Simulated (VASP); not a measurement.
# Rh (P6_3/mmc) in VASP: a series of runs

Rh is run at these levels: PBE; tasks: relaxation of cell and atoms.

Program: VASP 6.6.1. These are calculated values, not measurements. Logs are shortened: lines on timing, memory, paths and dates and some standing lists are left out, and cuts for length are marked.

### 1 The cell of the first run

Symmetry: P6_3/mmc, No. 194, hexagonal system. The conventional cell has a = 2.271 Å, b = 2.271 Å, c = 3.679 Å, α = 90.00°, β = 90.00°, γ = 120.00°. Rh (site symmetry -6m2) has 12 Rh at 2.26 to 2.27 Å within 3.0 Å.

This isn't the form of Rh at room conditions, which is fcc.

### 2 Relaxation of cell and atoms, PBE, target pressure 520 GPa, at which the enthalpy is minimised

Contents of INCAR:

```
SYSTEM = Rh
  ALGO = Normal
  EDIFF = 1E-7
  EDIFFG = -0.005
  ENCUT = 600
  GGA = PE
  IBRION = 2
  ISIF = 3
  ISMEAR = -1
  LASPH = .TRUE.
  LCHARG = .FALSE.
  LREAL = .FALSE.
  LWAVE = .FALSE.
  NELM = 60
  NSW = 60
  PREC = Accurate
  PSTRESS = 5200.0
  SIGMA = 0.05
```

Contents of KPOINTS:

```
k-points
0
G
  19 19 11
  0 0 0
```

Contents of POSCAR:

```
Rh
1.0
    2.2710032474      0.0000000000      0.0000000000
   -1.1355016237      1.9667465043      0.0000000000
    0.0000000000      0.0000000000      3.6790252608
Rh
2
Direct
    0.3333333333      0.6666666667      0.2500000000
    0.6666666667      0.3333333333      0.7500000000
```

Potentials or basis: VASP PAW PBE potentials, release 64 (Rh_pv).

On the command line:

```
$ cat potpaw_PBE.64/Rh_pv/POTCAR > POTCAR
$ mpirun -np 1 vasp_std > vasp.out
```

OUTCAR:

```text
SYSTEM = Rh
   EDIFF = 1E-7
   EDIFFG = -0.005
   ENCUT = 600
   GGA = PE
   IBRION = 2
   ISIF = 3
   ISMEAR = -1
   LASPH = .TRUE.
   LREAL = .FALSE.
   NELM = 60
   NSW = 60
   PREC = Accurate
   PSTRESS = 5200.0

 ion  position               nearest neighbor table
   1  0.333  0.667  0.250-   2 2.26   2 2.26   2 2.26   2 2.26   2 2.26   2 2.26   2 3.20   2 3.20
                             2 3.20   2 3.20   2 3.20   2 3.20
   2  0.667  0.333  0.750-   1 2.26   1 2.26   1 2.26   1 2.26   1 2.26   1 2.26   1 3.20   1 3.20
                             1 3.20   1 3.20   1 3.20   1 3.20

  LATTYP: Found a hexagonal cell.
 ALAT       =     2.2710032474
 C/A-ratio  =     1.6200000000

  Lattice vectors:

 A1 = (   2.2710032474,   0.0000000000,   0.0000000000)
 A2 = (  -1.1355016237,   1.9667465043,   0.0000000000)
 A3 = (   0.0000000000,   0.0000000000,   3.6790252608)

Analysis of symmetry for initial positions (statically):
=====================================================================
 Subroutine PRICEL returns:
 Original cell was already a primitive cell.

 Routine SETGRP: Setting up the symmetry group for a
 hexagonal supercell.

 Subroutine GETGRP returns: Found 24 space group operations
 (whereof 12 operations were pure point group operations)
 out of a pool of 24 trial point group operations.

The static configuration has the point symmetry D_3d.
 The point group associated with its full space group is D_6h.

Analysis of symmetry for dynamics (positions and initial velocities):
=====================================================================
 Subroutine PRICEL returns:
 Original cell was already a primitive cell.

 Routine SETGRP: Setting up the symmetry group for a
 hexagonal supercell.

 Subroutine GETGRP returns: Found 24 space group operations
 (whereof 12 operations were pure point group operations)
 out of a pool of 24 trial point group operations.

The dynamic configuration has the point symmetry D_3d.
 The point group associated with its full space group is D_6h.

 Subroutine INISYM returns: Found 24 space group operations
 (whereof 12 operations are pure point group operations),
 and found     1 'primitive' translations

----------------------------------------------------------------------------------------

                                     Primitive cell

  volume of cell :      16.4323

  direct lattice vectors                    reciprocal lattice vectors
     2.271003247  0.000000000  0.000000000     0.440334025  0.254226968  0.000000000
    -1.135501624  1.966746504  0.000000000     0.000000000  0.508453935  0.000000000
     0.000000000  0.000000000  3.679025261     0.000000000  0.000000000  0.271811126

  length of vectors
     2.271003247  2.271003247  3.679025261     0.508453935  0.508453935  0.271811126

  position of ions in fractional coordinates (direct lattice)
     0.333333333  0.666666667  0.250000000
     0.666666667  0.333333333  0.750000000

  ion indices of the primitive-cell ions
   primitive index   ion index
                 1           1
                 2           2

----------------------------------------------------------------------------------------

 KPOINTS: k-points

Automatic generation of k-mesh.
 Grid dimensions read from file:
 generate k-points for:   19   19   11

 Generating k-lattice:

  Cartesian coordinates                     Fractional coordinates (reciprocal lattice)
     0.023175475  0.013380367  0.000000000     0.052631579  0.000000000  0.000000000
     0.000000000  0.026760733  0.000000000     0.000000000  0.052631579  0.000000000
     0.000000000  0.000000000  0.024710102     0.000000000  0.000000000  0.090909091

  Length of vectors
     0.026760733  0.026760733  0.024710102

  Shift w.r.t. Gamma in fractional coordinates (k-lattice)
     0.000000000  0.000000000  0.000000000

 Subroutine IBZKPT returns following result:
 ===========================================

 Found    240 irreducible k-points:

 Following reciprocal coordinates:
            Coordinates               Weight
  0.000000  0.000000  0.000000      1.000000
  0.052632  0.000000  0.000000      6.000000
  0.105263  0.000000  0.000000      6.000000
  0.157895  0.000000  0.000000      6.000000
  0.210526  0.000000  0.000000      6.000000
  0.263158  0.000000  0.000000      6.000000
[... 16 lines left out ...]
  0.263158  0.105263  0.000000     12.000000
  0.315789  0.105263  0.000000     12.000000
 [... further k-points ...]
   k-points           NKPTS =    240   k-points in BZ     NKDIM =    240   number of bands    NBANDS=     19
   number of dos      NEDOS =    301   number of ions     NIONS =      2
   total plane-waves  NPLWV =   9720
   dimension x,y,z NGX =    18 NGY =   18 NGZ =   30
   dimension x,y,z NGXF=    36 NGYF=   36 NGZF=   60
   ions per type =               2
   NGX,Y,Z   is equivalent  to a cutoff of  13.18, 13.18, 13.56 a.u.
   NGXF,Y,Z  is equivalent  to a cutoff of  26.35, 26.35, 27.11 a.u.
 SYSTEM =  Rh
   PREC   = accura    normal or accurate (medium, high low for compatibility)
   ISTART =      0    job   : 0-new  1-cont  2-samecut
   ICHARG =      2    charge: 1-file 2-atom 10-const
   ISPIN  =      1    spin polarized calculation?
   LNONCOLLINEAR =      F non collinear calculations
   LSORBIT =      F    spin-orbit coupling
   LASPH  =      T    aspherical Exc in radial PAW
   ENCUT  =  600.0 eV  44.10 Ry    6.64 a.u.   4.54  4.54  7.35*2*pi/ulx,y,z
   NELM   =     60;   NELMIN=  2; NELMDL= -5     # of ELM steps
   EDIFF  = 0.1E-06   stopping-criterion for ELM
   LREAL  =      F    real-space projection
   EDIFFG = -.5E-02   stopping-criterion for IOM
   NSW    =     60    number of steps for IOM
   IBRION =      2    ionic relax: 0-MD 1-quasi-New 2-CG
   NFREE  =      1    steps in history (QN), initial steepest desc. (CG)
   ISIF   =      3    stress and relaxation
   ISYM   =      2    0-nonsym 1-usesym 2-fastsym
   POTIM  = 0.5000    time-step for ionic-motion
   TEBEG  =    0.0;   TEEND  =   0.0 temperature during run
   PSTRESS= 5200.0 pullay stress
   NELECT =      30.0000    total number of electrons
   NUPDOWN=      -1.0000    fix difference up-down
   EMIN   =  10.00;   EMAX   =-10.00  energy-range for DOS
   EFERMI =   0.00;   METHOD = LEGACY
   ISMEAR =    -1;   SIGMA  =   0.05  broadening in eV -4-tet -1-fermi 0-gaus
   EFERMI_NEDOS =   21; number of points for ismear=-14 and -15
   IALGO  =     38    algorithm
   IMIX   =      4    mixing-type and parameters
     AMIX     =   0.40;   BMIX     =  1.00
     AMIX_MAG =   1.60;   BMIX_MAG =  1.00
  volume/ion in A,a.u.               =       8.22        55.45
  Fermi-wavevector in a.u.,A,eV,Ry     =   2.000855  3.781068 54.469845  4.003421
  Thomas-Fermi vector in A             =   3.016211
   LORBIT       =      0    0 simple, 1 ext, 2 COOP (PROOUT), +10 PAW based schemes
   GGA     = PE    functional components
   LHFCALC =     F    Hartree Fock is set to
   AEXX    =    0.0000 exact exchange contribution
   IVDW    =     0    specifies the selected vdW correction
   LEPSILON=     F    determine dielectric tensor
   LRPA    =     F    only Hartree local field effects (RPA)
 conjugate gradient relaxation of ions
 non-spin polarized calculation
  energy-cutoff  :      600.00
  volume of cell :       16.43
 maximum number of plane-waves:       567
   NGX =  9   NGY =  9   NGZ = 15

--------------------------------------- Ionic step        1  -------------------------------------------

 number of electron      30.0000016 magnetization

 Free energy of the ion-electron system (eV)
  ---------------------------------------------------
  ext. energy  EPLUGINS =         0.00000000
  ---------------------------------------------------
  free energy    TOTEN  =        -2.99067947 eV

  energy without entropy =       -2.97757946  energy(sigma->0) =       -2.98412947

------------------------ aborting loop because EDIFF is reached ----------------------------------------

  FORCE on cell =-STRESS in cart. coord.  units (eV):
  Direction    XX          YY          ZZ          XY          YZ          ZX
  --------------------------------------------------------------------------------------
  -------------------------------------------------------------------------------------
  Total       53.4528103     53.4528103     54.5050332      0.0000000      0.0000000      0.0000000
  in kB     5211.7336594   5211.7336592   5314.3270622      0.0000000      0.0000000      0.0000000
  external PRESSURE =      45.9314603 kB  Pullay stress =    5200.0000000 kB
[... 251 lines left out ...]
  enthalpy is  TOTEN    =        50.3395173296 eV   P V=       53.3442108896

--------------------------------------- Ionic step        8  -------------------------------------------

 number of electron      30.0000012 magnetization

 Free energy of the ion-electron system (eV)
  ---------------------------------------------------
  ext. energy  EPLUGINS =         0.00000000
  ---------------------------------------------------
  free energy    TOTEN  =        -3.10017621 eV

  energy without entropy =       -3.08737335  energy(sigma->0) =       -3.09377478

 E-fermi :  24.3412     XC(G=0): -17.5988

 val. band max:       24.3394355073   @ k =   0.2105   0.1579   0.2727
 cond. band min:      24.3485281126   @ k =   0.2105   0.0526   0.3636
 fundamental gap:      0.0090926053
 Fermi energy:        24.3412219461

 k-point     1 :       0.0000    0.0000    0.0000
  band No.  band energies     occupation
      1     -26.9268      2.00000
      2     -23.6304      2.00000
      3     -23.6304      2.00000
      4     -23.1497      2.00000
      5     -23.1497      2.00000
      6     -23.1479      2.00000
[... 11 lines left out ...]
     18      25.2582      0.00000
     19      38.5670      0.00000
[... 489 lines left out ...]
      3     -25.5494      2.00000
      4     -24.4901      2.00000
      5     -23.8168      2.00000
      6     -23.7389      2.00000
[... 11 lines left out ...]
     18      37.8733      0.00000
     19      39.2204      0.00000

 [... further k-points ...]

------------------------ aborting loop because EDIFF is reached ----------------------------------------

  FORCE on cell =-STRESS in cart. coord.  units (eV):
  Direction    XX          YY          ZZ          XY          YZ          ZX
  --------------------------------------------------------------------------------------
  -------------------------------------------------------------------------------------
  Total       53.4466321     53.4466321     53.4391661     -0.0000000      0.0000000      0.0000000
  in kB     5200.7177641   5200.7177638   5199.9912786     -0.0000000      0.0000000      0.0000000
  external PRESSURE =       0.4756022 kB  Pullay stress =    5200.0000000 kB
[... 17 lines left out ...]
  FREE ENERGIE OF THE ION-ELECTRON SYSTEM (eV)
  ---------------------------------------------------
  free  energy   TOTEN  =        -3.1001762096 eV

  energy  without entropy=       -3.0873733451  energy(sigma->0) =       -3.09377478

  enthalpy is  TOTEN    =        50.3390795463 eV   P V=       53.4392557559

 reached required accuracy - stopping structural energy minimisation
```

It took 9 min on 1 thread of Oxide Virtual Turin-like, shared host; peak memory 0.17 GiB.

Results:

```yaml
Free_energy: -3.1002 eV
Relaxed_volume: 8.23 Å³/atom
Relaxed_cell: a = 2.268 Å, b = 2.268 Å, c = 3.697 Å, α = 90.00°, β = 90.00°, γ = 120.00°
Space_group_after_relaxing_to_0.1_Å: P6_3/mmc (No. 194)
Energy_change_on_relaxing_the_run_minimises_the_enthalpy: -54.7 meV/atom
Ionic_steps: 8
Pressure_after_relaxing: 520.0 GPa
Band_gap_on_the_k_mesh: zero (bands 15 and 16 overlap by 5.05 eV)
```

The path:
```tsv
step	energy change (eV)	largest force (eV/Å)	pressure (GPa)	volume (Å³)
1	0.0000	0.0000	524.59	16.43
2	-1.6986	0.0000	454.24	17.00
3	-0.1916	0.0000	516.74	16.49
4	0.2293	0.0000	533.26	16.37
5	-0.1227	0.0000	519.51	16.47
6	-0.1213	0.0000	519.55	16.47
7	-0.0140	0.0000	523.98	16.44
8	-0.1095	0.0000	520.05	16.47
```

Final structure:
```yaml
crystal:
  lattice:
    - [2.26769, 0.00000, 0.00000]
    - [-1.13385, 1.96388, 0.00000]
    - [0.00000, 0.00000, 3.69716]
  atoms:
    - { symbol: Rh, position: [0.33333, 0.66667, 0.25000] }
    - { symbol: Rh, position: [0.66667, 0.33333, 0.75000] }
```

Caveat: the cell is relaxed towards a set pressure, so the run minimises the enthalpy, not the energy.

### 3 Relaxation of cell and atoms, PBE, target pressure 520 GPa, at which the enthalpy is minimised

Contents of INCAR:

```
SYSTEM = Rh
PREC = Accurate ; ENCUT = 600
EDIFF = 1E-7 ; ISMEAR = -1
SIGMA = 0.05 ; LREAL = .FALSE.
LASPH = .TRUE. ; NELM = 60
ALGO = Normal ; ISIF = 3
LWAVE = .FALSE. ; LCHARG = .FALSE.
GGA = PE ; IBRION = 2
NSW = 32 ; EDIFFG = -0.005
PSTRESS = 5200.0
```

Contents of KPOINTS:

```
regular mesh
0
G
  19 19 11
  0 0 0
```

Contents of POSCAR:

```
Rh
1.0
    2.2656764757      0.0000000000      0.0000000000
   -1.1328382378      1.9621333847      0.0000000000
    0.0000000000      0.0000000000      3.6936963193
Rh
2
Direct
    0.3333333333      0.6666666667      0.2500000000
    0.6666666667      0.3333333333      0.7500000000
```

Potentials or basis: VASP PAW PBE potentials, release 64 (Rh_pv).

On the command line:

```
$ cat potpaw_PBE.64/Rh_pv/POTCAR > POTCAR
$ mpirun -np 1 vasp_std > vasp.out
```

Run time: 3.7 min. Hardware: 1 thread of Oxide Virtual Turin-like, shared host; peak memory 0.16 GiB.

The run converged. Its results:

- Free energy: -3.1017 eV
- Relaxed volume: 8.23 Å³/atom
- Relaxed cell: a = 2.268 Å, b = 2.268 Å, c = 3.697 Å, α = 90.00°, β = 90.00°, γ = 120.00°
- Space group after relaxing (to 0.1 Å): P6_3/mmc (No. 194)
- Energy change on relaxing (the run minimises the enthalpy): -73.7 meV/atom
- Ionic steps: 4
- Pressure after relaxing: 520.0 GPa
- Band gap on the k mesh: zero (bands 15 and 16 overlap by 5.05 eV)

Step by step:
```tsv
step	energy change (eV)	largest force (eV/Å)	pressure (GPa)	volume (Å³)
1	0.0000	0.0000	526.04	16.42
2	-2.2314	0.0000	434.66	17.17
3	-0.1508	0.0000	519.86	16.47
4	-0.1473	0.0000	520.00	16.47
```

Final structure:
```
Rh
1.0
     2.26774    0.00000    0.00000
    -1.13387    1.96392    0.00000
     0.00000    0.00000    3.69711
Rh
2
Cartesian
  0.0000 1.3093 0.9243
  1.1339 0.6546 2.7728
```

Levels at points of the mesh, in eV from the Fermi level:
```tsv
k point	band 11	band 12	band 13	band 14	band 15	band 16	band 17	band 18	band 19
(0.00, 0.00, 0.00)	-6.76	-5.58	-5.58	-4.15	-4.15	0.15	0.15	0.92	14.23
```

Caveat: the cell is relaxed towards a set pressure, so the run minimises the enthalpy, not the energy.
